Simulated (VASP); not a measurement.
# Te7Mo4 (a cell with a defect) in VASP: single point with PBE+D3(BJ)

Aim: the single point of Te7Mo4 (a cell with a defect) with PBE+D3(BJ).

Program: VASP 6.6.1. These are calculated values, not measurements. Logs are shortened: lines on timing, memory, paths and dates and some standing lists are left out, and cuts for length are marked.

## (1) The cell of the first run

The cell holds a defect, 11 atoms: a = 6.990 Å, b = 6.990 Å, c = 7.624 Å, α = 90.00°, β = 90.00°, γ = 120.00°.

## (2) Single point, PBE+D3(BJ)

Contents of INCAR:

```
SYSTEM = Te7Mo4
ALGO = Normal
EDIFF = 1E-6
ENCUT = 520
GGA = PE
ISIF = 2
ISMEAR = 0
IVDW = 12
LASPH = .True.
LCHARG = .False.
LREAL = .False.
LWAVE = .False.
NBANDS = 60
NELECT = 96.0
NELM = 80
PREC = Accurate
SIGMA = 0.05
```

Contents of KPOINTS:

```
k-points
0
Gamma
  6 6 4
  0 0 0
```

Contents of POSCAR:

```
Te7Mo4
1.0
    3.4951625106     -6.0537990491      0.0000000000
   -6.9903250212      0.0000000000      0.0000000000
    0.0000000000      0.0000000000     -7.6242894603
Te Mo
7 4
Direct
    0.6233054652      0.2466109305      0.2385782919
    0.1666666667      0.8333333333      0.2385782919
    0.6666666667      0.8333333333      0.2385782919
    0.1666666667      0.3333333333      0.7614217081
    0.6666666667      0.3333333333      0.7614217081
    0.1666666667      0.8333333333      0.7614217081
    0.6666666667      0.8333333333      0.7614217081
    0.0000000000      0.5000000000      0.0000000000
    0.5000000000      0.5000000000      0.0000000000
    0.0000000000      1.0000000000      0.0000000000
    0.5000000000      1.0000000000      0.0000000000
```

Potentials or basis: VASP PAW PBE potentials, release 64 (Te, Mo_sv).

The run is started by

```sh
$ cat potpaw_PBE.64/Te/POTCAR potpaw_PBE.64/Mo_sv/POTCAR > POTCAR
$ mpirun -np 1 vasp_std > vasp.out
```

OUTCAR:

```text
SYSTEM = Te7Mo4
   EDIFF = 1E-6
   ENCUT = 520
   GGA = PE
   ISIF = 2
   ISMEAR = 0
   IVDW = 12
   LASPH = .True.
   LREAL = .False.
   NELECT = 96.0
   NELM = 80
   PREC = Accurate
 IVDW          = 12

 ion  position               nearest neighbor table
   1  0.623  0.247  0.239-  11 2.35   9 2.95   8 2.95   2 3.05   3 3.05   5 3.68
   2  0.167  0.833  0.239-   8 2.72  11 2.72  10 2.72   1 3.05   3 3.50   3 3.50   6 3.64
   3  0.667  0.833  0.239-   9 2.72  10 2.72  11 2.72   1 3.05   2 3.50   2 3.50   7 3.64
   4  0.167  0.333  0.761-  10 2.72   9 2.72   8 2.72   6 3.50   6 3.50   5 3.50   7 3.50   5 3.50
                             7 3.50
   5  0.667  0.333  0.761-  11 2.72   8 2.72   9 2.72   7 3.50   7 3.50   6 3.50   4 3.50   4 3.50
                             6 3.50   1 3.68
   6  0.167  0.833  0.761-   8 2.72  11 2.72  10 2.72   4 3.50   4 3.50   5 3.50   7 3.50   7 3.50
                             5 3.50   2 3.64
   7  0.667  0.833  0.761-   9 2.72  10 2.72  11 2.72   5 3.50   5 3.50   4 3.50   6 3.50   6 3.50
                             4 3.50   3 3.64
   8  0.000  0.500  0.000-   2 2.72   6 2.72   5 2.72   4 2.72   1 2.95
   9  0.500  0.500  0.000-   3 2.72   7 2.72   4 2.72   5 2.72   1 2.95
  10  0.000  0.000  0.000-   4 2.72   3 2.72   7 2.72   6 2.72   2 2.72
  11  0.500  0.000  0.000-   1 2.35   5 2.72   2 2.72   6 2.72   3 2.72   7 2.72

  LATTYP: Found a hexagonal cell.
 ALAT       =     6.9903250212
 C/A-ratio  =     1.0906916970

  Lattice vectors:

 A1 = (   3.4951625106,  -6.0537990491,   0.0000000000)
 A2 = (  -6.9903250212,   0.0000000000,   0.0000000000)
 A3 = (   0.0000000000,   0.0000000000,  -7.6242894603)

Analysis of symmetry for initial positions (statically):
=====================================================================
 Subroutine PRICEL returns:
 Original cell was already a primitive cell.

 Routine SETGRP: Setting up the symmetry group for a
 hexagonal supercell.

 Subroutine GETGRP returns: Found  2 space group operations
 (whereof  2 operations were pure point group operations)
 out of a pool of 24 trial point group operations.

The static configuration has the point symmetry C_1h.

Analysis of symmetry for dynamics (positions and initial velocities):
=====================================================================
 Subroutine PRICEL returns:
 Original cell was already a primitive cell.

 Routine SETGRP: Setting up the symmetry group for a
 hexagonal supercell.

 Subroutine GETGRP returns: Found  2 space group operations
 (whereof  2 operations were pure point group operations)
 out of a pool of 24 trial point group operations.

The dynamic configuration has the point symmetry C_1h.
[... 131 lines left out ...]
   EFERMI =   0.00;   METHOD = LEGACY
   ISMEAR =     0;   SIGMA  =   0.05  broadening in eV -4-tet -1-fermi 0-gaus
   EFERMI_NEDOS =   21; number of points for ismear=-14 and -15
   IALGO  =     38    algorithm
   IMIX   =      4    mixing-type and parameters
     AMIX     =   0.40;   BMIX     =  1.00
     AMIX_MAG =   1.60;   BMIX_MAG =  1.00
  volume/ion in A,a.u.               =      29.33       197.94
  Fermi-wavevector in a.u.,A,eV,Ry     =   1.092925  2.065329 16.251953  1.194485
  Thomas-Fermi vector in A             =   2.229200
   LORBIT       =      0    0 simple, 1 ext, 2 COOP (PROOUT), +10 PAW based schemes
   GGA     = PE    functional components
   LHFCALC =     F    Hartree Fock is set to
   AEXX    =    0.0000 exact exchange contribution
   IVDW    =    12    specifies the selected vdW correction
   LEPSILON=     F    determine dielectric tensor
   LRPA    =     F    only Hartree local field effects (RPA)
 non-spin polarized calculation
 Gauss-broadening in eV      SIGMA  =   0.05
  energy-cutoff  :      520.00
  volume of cell :      322.64
 maximum number of plane-waves:      8715
 NGX is ok and might be reduce to    54

 number of electron      96.0000002 magnetization

 Free energy of the ion-electron system (eV)
  ---------------------------------------------------
  ext. energy  EPLUGINS =         0.00000000
  ---------------------------------------------------
  free energy    TOTEN  =       -76.87919204 eV

  energy without entropy =      -76.86548618  energy(sigma->0) =      -76.87233911

 E-fermi :   5.8751     XC(G=0):  -9.2454

 val. band max:        5.8748963231   @ k =   0.5000   0.3333   0.5000
 cond. band min:       5.8875534149   @ k =   0.3333   0.1667   0.0000
 fundamental gap:      0.0126570918
 Fermi energy:         5.8751373184

 k-point     1 :       0.0000    0.0000    0.0000
  band No.  band energies     occupation
      1     -54.9296      2.00000
      2     -54.9202      2.00000
      3     -54.9169      2.00000
      4     -54.8019      2.00000
      5     -29.1512      2.00000
      6     -29.1424      2.00000
[... 1501 lines left out ...]
     59       8.2820      0.00000
     60       8.4370      0.00000

 [... further k-points ...]

------------------------ aborting loop because EDIFF is reached ----------------------------------------

 Edisp (eV)   -4.96630

 E8    (eV) :    -2.2918

  FORCE on cell =-STRESS in cart. coord.  units (eV):
  Direction    XX          YY          ZZ          XY          YZ          ZX
  --------------------------------------------------------------------------------------
  -------------------------------------------------------------------------------------
  Total     -26.21697   -27.78720   -15.97339     1.35985     3.61174     6.25571
  in kB    -130.18723  -137.98459   -79.32006     6.75271    17.93504    31.06438
  external pressure =     -115.83 kB  Pullay stress =        0.00 kB

 VOLUME and BASIS-vectors are now :
 -----------------------------------------------------------------------------
  energy-cutoff  :      520.00
  volume of cell :      322.64
      direct lattice vectors                 reciprocal lattice vectors
     3.495162511 -6.053799049  0.000000000     0.000000000 -0.165185529  0.000000000
    -6.990325021  0.000000000  0.000000000    -0.143054865 -0.082592765  0.000000000
     0.000000000  0.000000000 -7.624289460     0.000000000  0.000000000 -0.131159763

 POSITION                                       TOTAL-FORCE (eV/Angst)
 -----------------------------------------------------------------------------------
      0.45466     -3.77337     -1.81899        -5.033916     -2.906333     -3.423428
     -5.24274     -1.00897     -1.81899         0.424171      1.292224     -0.315655
     -3.49516     -4.03587     -1.81899         1.331184     -0.278769     -0.315655
     -1.74758     -1.00897     -5.80530        -0.059567     -0.034391      0.010603
      0.00000     -4.03587     -5.80530        -0.425525     -0.245677      0.216745
     -5.24274     -1.00897     -5.80530         0.082669      0.534457      0.272374
     -3.49516     -4.03587     -5.80530         0.504187     -0.195635      0.272374
     -3.49516      0.00000      0.00000         0.667942      0.264496     -0.270355
     -1.74758     -3.02690      0.00000         0.563031      0.446207     -0.270355
      0.00000      0.00000      0.00000        -0.641825     -0.370558     -0.057720
      1.74758     -3.02690      0.00000         2.587648      1.493979      3.881072
 -----------------------------------------------------------------------------------
    total drift:                               -0.000016     -0.000009     -0.000054

  FREE ENERGIE OF THE ION-ELECTRON SYSTEM (eV)
  ---------------------------------------------------
  free  energy   TOTEN  =       -81.8454952036 eV

  energy  without entropy=      -81.8317893362  energy(sigma->0) =      -81.83864227
```

Run time: 13 min. Hardware: 1 thread of Intel Xeon 6975P-C (Granite Rapids), shared host; peak memory 0.87 GiB.

Results:

| Property | Result |
| --- | --- |
| Free energy | -81.8455 eV |
| Largest force | 6.746 eV/Å |
| Dispersion energy per atom | -0.451 eV |

Forces on the atoms (eV/Å):
```
Te  -5.034 -2.906 -3.423
Te   0.424  1.292 -0.316
Te   1.331 -0.279 -0.316
Te  -0.060 -0.034  0.011
Te  -0.426 -0.246  0.217
Te   0.083  0.534  0.272
Te   0.504 -0.196  0.272
Mo   0.668  0.264 -0.270
Mo   0.563  0.446 -0.270
Mo  -0.642 -0.371 -0.058
Mo   2.588  1.494  3.881
```

Caveat: the cell carries a net charge on a neutralising background, which shifts energy and pressure; the cell differs from its parent crystal (atoms taken out, atom 1 moved 0.000 of the way to it and +0.525 Å across, host rigid); the cell is charged against a uniform background, so pressure and absolute levels hang on convention; spin-orbit coupling is left out, which moves the levels of the heavy elements.
